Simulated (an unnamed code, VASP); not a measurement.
# Rh: VASP beside the unnamed code

```
CELL_PARAMETERS angstrom
0.00000 1.87706 1.87706
1.87706 0.00000 1.87706
1.87706 1.87706 0.00000
ATOMIC_POSITIONS crystal
Rh 0.00000 0.00000 0.00000
```

Alike in both runs: functional LDA; k mesh 18 × 18 × 18; occupations gaussian, width 0.1 eV; no spin polarisation.

The unnamed code relaxed the structure, and its values are those at the end. VASP's run is a single point on that final structure, the one shown.

|  | VASP | unnamed code |
| --- | --- | --- |
| version | VASP 6.6.1 | unnamed code |
| potentials or method | VASP PAW LDA potentials, release 64 (Rh_pv), cutoff 500 eV | scalar-relativistic, plane waves, PAW |
| valence electrons in the cell | 15 | 17 |

|  | VASP | unnamed code | unnamed code less VASP |
| --- | --- | --- | --- |
| gap on the k mesh at the Fermi level (eV) | none | none | - |
| pressure (GPa) | 0.9 | 0.0 | -0.87 |

LDA's correlation is that of Perdew and Zunger in VASP and of Perdew and Wang (1992) in the unnamed code. A gap of «none» marks a metal or a gap that the smearing closes. VASP's potentials hold 15 valence electrons a cell and the unnamed code's 17, so a difference there can come from the potentials and not from the codes.

Run times:

|  | VASP | unnamed code |
| --- | --- | --- |
| wall time | not given | 2.6 s |
| run on | 1 core | 4 threads |
| processor | AMD EPYC 7R13 | Intel Xeon Platinum 8488C (Sapphire Rapids) |
| launch command | `mpirun -np 1 vasp_std > vasp.out` | `dft run input.yaml --threads 4 --pin off --max-ram 10240MiB --backend cpu --events-out ev --progress --plain --runs-dir out` |

Each time is that of a single run on a shared host, so it is rough. The unnamed code's time covers its whole relaxation, of 5 steps. The unnamed code was a development build.
